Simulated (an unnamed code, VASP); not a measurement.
# Two plane-wave programs on Fe

```xyz
2
Lattice="-2.8820 2.8820 2.8820 1.4410 -1.4410 1.4410 1.4410 1.4410 -1.4410" Properties=species:S:1:pos:R:3 pbc="T T T"
Fe    0.0000    0.0000    0.0000
Fe   -1.4410    1.4410    1.4410
```

Alike in both runs: task single point; functional PBE; k mesh 7 × 14 × 14; occupations fermi-dirac, width 0.05 eV; collinear spin.

|  | VASP | unnamed code |
| --- | --- | --- |
| version | VASP 6.6.1 | unnamed code |
| potentials or method | VASP PAW PBE potentials, release 64 (Fe) | PAW, plane waves, scalar-relativistic |
| plane-wave cutoff (eV) | 600 | 420 |
| valence electrons in the cell | 16 | 32 |

|  | VASP | unnamed code | unnamed code less VASP |
| --- | --- | --- | --- |
| pressure (GPa) | -9.1 | -9.2 | -0.14 |
| net moment per atom (μB) | 2.27 | 2.25 | -0.025 |
| size of the moment on the site where the two differ most (μB) | 2.27 | 2.30 | +0.022 |

Site moments also hang on the region over which each program counts them. VASP's potentials hold 16 valence electrons a cell and the unnamed code's 32, so a difference there can come from the potentials and not from the codes.
